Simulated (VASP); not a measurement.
Write the native input for VASP 6.6.1 that does the following.

```yaml
Task: single point
Functional: LDA
Potentials_or_basis: VASP PAW LDA potentials, release 64 (Ca_sv, Al, Si, H)
Cutoff: 500 eV
k_mesh: 9 × 9 × 8
Occupations: gaussian, width 0.03 eV
Spin: no spin polarisation
Dipole_correction: no
Further_INCAR_settings: ALGO = Normal; EDIFF = 1e-06; NBANDS = 17
```

The structure of CaAlSiH lies in POSCAR:

```
CaAlSiH
1.0
    4.0556106146      0.0000000000      0.0000000000
   -2.0278053073      3.5122618201      0.0000000000
    0.0000000000      0.0000000000      4.4205799667
Ca Al Si H
1 1 1 1
Direct
    1.0000000000      0.0000000000      0.0107625083
    0.6666666667      0.3333333333      0.4656683057
    0.3333333333      0.6666666667      0.5592115703
    0.6666666667      0.3333333333      0.0690624289
```

This cell differs from its parent crystal: atoms displaced along a vibrational mode, the cell strained.

These files were run (other wordings do the same):

INCAR

```
  PREC = Accurate
  ENCUT = 500
  EDIFF = 1E-6
  ISMEAR = 0
  SIGMA = 0.03
  LREAL = False
  LASPH = True
  NELM = 120
  ALGO = Normal
  ISIF = 2
  LWAVE = False
  LCHARG = False
  NBANDS = 17
  GGA_COMPAT = False
```

KPOINTS

```
Automatic mesh
0
Gamma
  9 9 8
```

Potentials or basis: VASP PAW LDA potentials, release 64 (Ca_sv, Al, Si, H).

The run is started by

```console
$ cat potpaw_LDA.64/Ca_sv/POTCAR potpaw_LDA.64/Al/POTCAR potpaw_LDA.64/Si/POTCAR potpaw_LDA.64/H/POTCAR > POTCAR
$ mpirun -np 1 vasp_std > vasp.out
```

Results of the run:

```
Pressure               : 2.1 GPa
Largest force          : 0.130 eV/Å
Band gap on the k mesh : 0.11 eV (least direct gap 0.94 eV)
```

Caveat: the cell differs from its parent crystal (atoms displaced along a vibrational mode, the cell strained).

It took 2.1 min on 1 thread of Intel Xeon 8481C, on a shared host, peak memory 0.22 GiB.
